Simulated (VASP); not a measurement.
# CmIr2 (Fd-3m) in VASP: further runs

Runs on CmIr2. Level: PBE. Tasks: single point.

All numbers are computed with VASP 6.6.1; they aren't measurements. Logs are shortened: lines on timing, memory, paths and dates and some standing lists are left out, and cuts for length are marked.

## Step 1: The cell of the first run

The structure is cubic, space group Fd-3m (No. 227). The conventional cell has a = 7.561 Å, b = 7.561 Å, c = 7.561 Å, α = 90.00°, β = 90.00°, γ = 90.00°. Ir (site symmetry -3m) has 6 Ir at 2.67 Å and 6 Cm at 3.13 Å within 3.5 Å. Cm (site symmetry -43m) has 12 Ir at 3.13 Å and 4 Cm at 3.27 Å within 4.1 Å.

## Step 2: Single point, PBE, collinear spin

Contents of INCAR:

```
SYSTEM = CmIr2
PREC = Accurate ; ENCUT = 520
EDIFF = 1E-6 ; ISMEAR = -1
SIGMA = 0.1 ; LREAL = .FALSE.
LASPH = .TRUE. ; NELM = 150
ALGO = Normal ; ISIF = 2
LWAVE = .FALSE. ; LCHARG = .FALSE.
ISPIN = 2 ; MAGMOM = 0.922 0.922 0.922 0.922 6.456 6.456
LORBIT = 11 ; NUPDOWN = 16.6
LMAXMIX = 6 ; GGA = PE
NBANDS = 49
```

Contents of KPOINTS:

```
regular mesh
0
G
  5 5 5
  0 0 0
```

Contents of POSCAR:

```
CmIr2
1.0
    0.0000000000      3.7805000000      3.7805000000
    3.7805000000      0.0000000000      3.7805000000
    3.7805000000      3.7805000000      0.0000000000
Ir Cm
4 2
Direct
    0.1250000000      0.1250000000      0.1250000000
    0.6250000000      0.1250000000      0.1250000000
    0.1250000000      0.1250000000      0.6250000000
    0.1250000000      0.6250000000      0.1250000000
    0.5000000000      0.5000000000      0.5000000000
    0.7500000000      0.7500000000      0.7500000000
```

Potentials or basis: VASP PAW PBE potentials, release 64 (Ir, Cm).

Command:

```sh
$ cat potpaw_PBE.64/Ir/POTCAR potpaw_PBE.64/Cm/POTCAR > POTCAR
$ mpirun -np 1 vasp_std > vasp.out
```

OUTCAR:

```text
SYSTEM = CmIr2
   PREC = Accurate
   ENCUT = 520
   EDIFF = 1E-6
   ISMEAR = -1
   LREAL = .FALSE.
   LASPH = .TRUE.
   NELM = 150
   ISIF = 2
   ISPIN = 2
   LORBIT = 11
   NUPDOWN = 16.6
   GGA = PE

 ion  position               nearest neighbor table
   1  0.125  0.125  0.125-   2 2.67   3 2.67   4 2.67   3 2.67   4 2.67   2 2.67   6 3.13   5 3.13
                             6 3.13   5 3.13   6 3.13   5 3.13
   2  0.625  0.125  0.125-   1 2.67   3 2.67   4 2.67   1 2.67   3 2.67   4 2.67   5 3.13   6 3.13
                             5 3.13   5 3.13   6 3.13   6 3.13
   3  0.125  0.125  0.625-   1 2.67   1 2.67   2 2.67   4 2.67   4 2.67   2 2.67   6 3.13   5 3.13
                             6 3.13   5 3.13   6 3.13   5 3.13
   4  0.125  0.625  0.125-   1 2.67   3 2.67   1 2.67   2 2.67   3 2.67   2 2.67   5 3.13   6 3.13
                             5 3.13   6 3.13   6 3.13   5 3.13
   5  0.500  0.500  0.500-   1 3.13   3 3.13   4 3.13   1 3.13   2 3.13   3 3.13   1 3.13   2 3.13
                             4 3.13   2 3.13   3 3.13   4 3.13   6 3.27   6 3.27   6 3.27   6 3.27
   6  0.750  0.750  0.750-   2 3.13   3 3.13   4 3.13   1 3.13   2 3.13   4 3.13   1 3.13   2 3.13
                             3 3.13   1 3.13   3 3.13   4 3.13   5 3.27   5 3.27   5 3.27   5 3.27

  LATTYP: Found a face centered cubic cell.
 ALAT       =     7.5610000000

  Lattice vectors:

 A1 = (   0.0000000000,   3.7805000000,   3.7805000000)
 A2 = (   3.7805000000,   0.0000000000,   3.7805000000)
 A3 = (   3.7805000000,   3.7805000000,   0.0000000000)

Analysis of symmetry for initial positions (statically):
=====================================================================
 Subroutine PRICEL returns:
 Original cell was already a primitive cell.

 Routine SETGRP: Setting up the symmetry group for a
 face centered cubic supercell.

 Subroutine GETGRP returns: Found 48 space group operations
 (whereof 24 operations were pure point group operations)
 out of a pool of 48 trial point group operations.

The static configuration has the point symmetry T_d .
 The point group associated with its full space group is O_h .

Analysis of symmetry for dynamics (positions and initial velocities):
=====================================================================
 Subroutine PRICEL returns:
 Original cell was already a primitive cell.

 Routine SETGRP: Setting up the symmetry group for a
 face centered cubic supercell.

 Subroutine GETGRP returns: Found 48 space group operations
 (whereof 24 operations were pure point group operations)
 out of a pool of 48 trial point group operations.

The dynamic configuration has the point symmetry T_d .
 The point group associated with its full space group is O_h .

Analysis of structural, dynamic, and magnetic symmetry:
=====================================================================
 Subroutine PRICEL returns:
 Original cell was already a primitive cell.

 Routine SETGRP: Setting up the symmetry group for a
 face centered cubic supercell.

 Subroutine GETGRP returns: Found 48 space group operations
 (whereof 24 operations were pure point group operations)
 out of a pool of 48 trial point group operations.

The overall configuration has the point symmetry T_d .
 The point group associated with its full space group is O_h .

 Subroutine INISYM returns: Found 48 space group operations
 (whereof 24 operations are pure point group operations),
 and found     1 'primitive' translations

----------------------------------------------------------------------------------------

                                     Primitive cell

  volume of cell :     108.0632

  direct lattice vectors                    reciprocal lattice vectors
     0.000000000  3.780500000  3.780500000    -0.132257638  0.132257638  0.132257638
     3.780500000  0.000000000  3.780500000     0.132257638 -0.132257638  0.132257638
     3.780500000  3.780500000  0.000000000     0.132257638  0.132257638 -0.132257638

  length of vectors
     5.346434373  5.346434373  5.346434373     0.229076948  0.229076948  0.229076948

  position of ions in fractional coordinates (direct lattice)
     0.125000000  0.125000000  0.125000000
     0.625000000  0.125000000  0.125000000
     0.125000000  0.125000000  0.625000000
     0.125000000  0.625000000  0.125000000
     0.500000000  0.500000000  0.500000000
     0.750000000  0.750000000  0.750000000

[... 50 lines left out ...]
   dimension x,y,z NGX =    40 NGY =   40 NGZ =   40
   dimension x,y,z NGXF=    80 NGYF=   80 NGZF=   80
   ions per type =               4   2
   NGX,Y,Z   is equivalent  to a cutoff of  12.44, 12.44, 12.44 a.u.
   NGXF,Y,Z  is equivalent  to a cutoff of  24.88, 24.88, 24.88 a.u.
 SYSTEM =  CmIr2
   PREC   = accura    normal or accurate (medium, high low for compatibility)
   ISTART =      0    job   : 0-new  1-cont  2-samecut
   ICHARG =      2    charge: 1-file 2-atom 10-const
   ISPIN  =      2    spin polarized calculation?
   LNONCOLLINEAR =      F non collinear calculations
   LSORBIT =      F    spin-orbit coupling
   LASPH  =      T    aspherical Exc in radial PAW
   ENCUT  =  520.0 eV  38.22 Ry    6.18 a.u.   9.94  9.94  9.94*2*pi/ulx,y,z
   NELM   =    150;   NELMIN=  2; NELMDL= -5     # of ELM steps
   EDIFF  = 0.1E-05   stopping-criterion for ELM
   LREAL  =      F    real-space projection
   EDIFFG = 0.1E-04   stopping-criterion for IOM
   NSW    =      0    number of steps for IOM
   IBRION =     -1    ionic relax: 0-MD 1-quasi-New 2-CG
   NFREE  =      0    steps in history (QN), initial steepest desc. (CG)
   ISIF   =      2    stress and relaxation
   ISYM   =      2    0-nonsym 1-usesym 2-fastsym
   POTIM  = 0.5000    time-step for ionic-motion
   TEBEG  =    0.0;   TEEND  =   0.0 temperature during run
   PSTRESS=    0.0 pullay stress
   NELECT =      72.0000    total number of electrons
   NUPDOWN=      16.6000    fix difference up-down
   EMIN   =  10.00;   EMAX   =-10.00  energy-range for DOS
   EFERMI =   0.00;   METHOD = LEGACY
   ISMEAR =    -1;   SIGMA  =   0.10  broadening in eV -4-tet -1-fermi 0-gaus
   EFERMI_NEDOS =   21; number of points for ismear=-14 and -15
   IALGO  =     38    algorithm
   IMIX   =      4    mixing-type and parameters
     AMIX     =   0.40;   BMIX     =  1.00
     AMIX_MAG =   1.60;   BMIX_MAG =  1.00
  volume/ion in A,a.u.               =      18.01       121.54
  Fermi-wavevector in a.u.,A,eV,Ry     =   1.429859  2.702041 27.817051  2.044496
  Thomas-Fermi vector in A             =   2.549767
   LORBIT       =     11    0 simple, 1 ext, 2 COOP (PROOUT), +10 PAW based schemes
   GGA     = PE    functional components
   LHFCALC =     F    Hartree Fock is set to
   AEXX    =    0.0000 exact exchange contribution
   IVDW    =     0    specifies the selected vdW correction
   LEPSILON=     F    determine dielectric tensor
   LRPA    =     F    only Hartree local field effects (RPA)
 spin polarized calculation
  energy-cutoff  :      520.00
  volume of cell :      108.06
 maximum number of plane-waves:      2934
   NGX = 19   NGY = 19   NGZ = 19

 number of electron      72.0000004 magnetization      16.6000001

 Free energy of the ion-electron system (eV)
  ---------------------------------------------------
  ext. energy  EPLUGINS =         0.00000000
  ---------------------------------------------------
  free energy    TOTEN  =       -74.27589885 eV

  energy without entropy =      -74.10306949  energy(sigma->0) =      -74.18948417

 E-fermi :  10.0907     XC(G=0): -12.9814

 val. band max:       10.8241490768   @ k =   0.4000   0.2000   0.0000
 cond. band min:      10.1607998677   @ k =   0.0000   0.0000   0.0000
 fundamental gap:     -0.6633492090
 Fermi energy:        11.0663286688

 spin component 1

 k-point     1 :       0.0000    0.0000    0.0000
  band No.  band energies     occupation
      1     -40.9749      1.00000
      2     -40.8658      1.00000
      3     -11.2156      1.00000
      4     -11.2156      1.00000
      5     -11.2156      1.00000
      6     -10.5463      1.00000
[... 499 lines left out ...]
     47      12.6848      0.00000
     48      12.9482      0.00000
 Fermi energy:        10.0907149149

 spin component 2

 k-point     1 :       0.0000    0.0000    0.0000
  band No.  band energies     occupation
      1     -37.2790      1.00000
      2     -37.1489      1.00000
      3      -8.5879      1.00000
      4      -8.5879      1.00000
      5      -8.5879      1.00000
      6      -7.8309      1.00000
[... 499 lines left out ...]
     47      14.0195      0.00000
     48      14.0393      0.00000
 [bands above 48 left out]

------------------------ aborting loop because EDIFF is reached ----------------------------------------

  FORCE on cell =-STRESS in cart. coord.  units (eV):
  Direction    XX          YY          ZZ          XY          YZ          ZX
  --------------------------------------------------------------------------------------
  -------------------------------------------------------------------------------------
  Total        4.8456600      4.8456600      4.8456600      0.0000000     -0.0000000     -0.0000000
  in kB       71.8432207     71.8432207     71.8432207      0.0000000     -0.0000000     -0.0000000
  external PRESSURE =      71.8432207 kB  Pullay stress =       0.0000000 kB

 VOLUME and BASIS-vectors are now :
 -----------------------------------------------------------------------------
  energy-cutoff  :      520.00
  volume of cell :      108.06
      direct lattice vectors                 reciprocal lattice vectors
     0.000000000  3.780500000  3.780500000    -0.132257638  0.132257638  0.132257638
     3.780500000  0.000000000  3.780500000     0.132257638 -0.132257638  0.132257638
     3.780500000  3.780500000  0.000000000     0.132257638  0.132257638 -0.132257638

 POSITION                                       TOTAL-FORCE (eV/Angst)
 -----------------------------------------------------------------------------------
      0.94512      0.94512      0.94512         0.000000      0.000000     -0.000000
      0.94512      2.83537      2.83537         0.000000      0.000000     -0.000000
      2.83537      2.83537      0.94512         0.000000      0.000000     -0.000000
      2.83537      0.94512      2.83537         0.000000      0.000000     -0.000000
      3.78050      3.78050      3.78050         0.000000      0.000000      0.000000
      5.67075      5.67075      5.67075        -0.000000     -0.000000     -0.000000
 -----------------------------------------------------------------------------------
    total drift:                               -0.000000     -0.000000      0.000000

  FREE ENERGIE OF THE ION-ELECTRON SYSTEM (eV)
  ---------------------------------------------------
  free  energy   TOTEN  =       -74.2758988531 eV

  energy  without entropy=      -74.1030694860  energy(sigma->0) =      -74.18948417

 total charge

# of ion       s       p       d       f       tot
--------------------------------------------------
    1        0.736   0.623   7.022   0.000   8.381
    2        0.736   0.623   7.022   0.000   8.381
    3        0.736   0.623   7.022   0.000   8.381
    4        0.736   0.623   7.022   0.000   8.381
    5        2.197   6.283   0.874   7.012  16.366
    6        2.197   6.283   0.874   7.012  16.366
--------------------------------------------------
tot          7.339  15.059  29.836  14.023  66.258

 magnetization (x)

# of ion       s       p       d       f       tot
--------------------------------------------------
    1       -0.005   0.068   0.480   0.000   0.544
    2       -0.005   0.068   0.480   0.000   0.544
    3       -0.005   0.068   0.480   0.000   0.544
    4       -0.005   0.068   0.480   0.000   0.544
    5        0.039  -0.055   0.227   6.612   6.822
    6        0.039  -0.055   0.227   6.612   6.822
--------------------------------------------------
tot          0.056   0.164   2.375  13.224  15.819
```

Run time: 2.9 min. Hardware: 1 thread of Intel Xeon 6975P-C (Granite Rapids), shared host; peak memory 0.35 GiB.

Results:

```yaml
Free_energy: -74.2759 eV
Pressure: 7.2 GPa
Net_moment: 16.60 μB per cell
Site_moments: Ir +0.54; Cm +6.82 μB
Valence_electrons_inside_the_program's_atomic_spheres: Ir 8.38; Cm 16.37
```

Caveat: the magnetic or orbital state may not be the lowest; the cell stands under pressure; spin-orbit coupling is left out, which moves the levels of the heavy elements; the total moment is fixed, so each spin has its own Fermi level and the state may be an excited one.

## Step 3: Single point, PBE, collinear spin

Contents of INCAR:

```
SYSTEM = CmIr2
PREC     = Accurate       ! precision mode
ENCUT    = 520            ! plane-wave cutoff, eV
EDIFF    = 1E-6           ! SCF threshold, eV
ISMEAR   = -1             ! smearing method
SIGMA    = 0.1            ! smearing width, eV
LREAL    = .FALSE.        ! projectors in reciprocal space
LASPH    = .TRUE.         ! aspherical terms in the spheres
NELM     = 150            ! most SCF steps
ALGO     = Normal         ! electronic algorithm
ISIF     = 2              ! what is computed and relaxed
LWAVE    = .FALSE.        ! write WAVECAR
LCHARG   = .TRUE.         ! write CHGCAR
ISPIN    = 2              ! spin polarisation
MAGMOM   = 0.395 0.395 0.395 0.395 2.765 2.765 ! initial moments
LORBIT   = 11             ! projections on sites
NUPDOWN  = 7.11           ! fixed moment
LMAXMIX  = 6              ! l up to which the mixer works
GGA      = PE             ! functional
LELF     = .TRUE.         ! ELF
LVHAR    = .TRUE.       
NBANDS   = 49             ! bands
```

Contents of KPOINTS:

```
Automatic mesh
0
G
  5 5 5
  0 0 0
```

POSCAR is that of step 2.

Potentials or basis: VASP PAW PBE potentials, release 64 (Ir, Cm).

Command:

```sh
$ cat potpaw_PBE.64/Ir/POTCAR potpaw_PBE.64/Cm/POTCAR > POTCAR
$ mpirun -np 1 vasp_std > vasp.out
```

Run time: 3.6 min. Hardware: 1 thread of Intel Xeon 6975P-C (Granite Rapids), shared host; peak memory 0.35 GiB.

Results (log left out):

- Free energy: -71.9762 eV
- Pressure: 5.7 GPa
- Net moment: 7.11 μB per cell
- Site moments: Ir -1.08; Cm +5.76 μB
- Valence electrons inside the program's atomic spheres: Ir 8.33; Cm 16.41

Caveat: the magnetic or orbital state may not be the lowest; the cell stands under pressure; spin-orbit coupling is left out, which moves the levels of the heavy elements; the total moment is fixed, so each spin has its own Fermi level and the state may be an excited one.
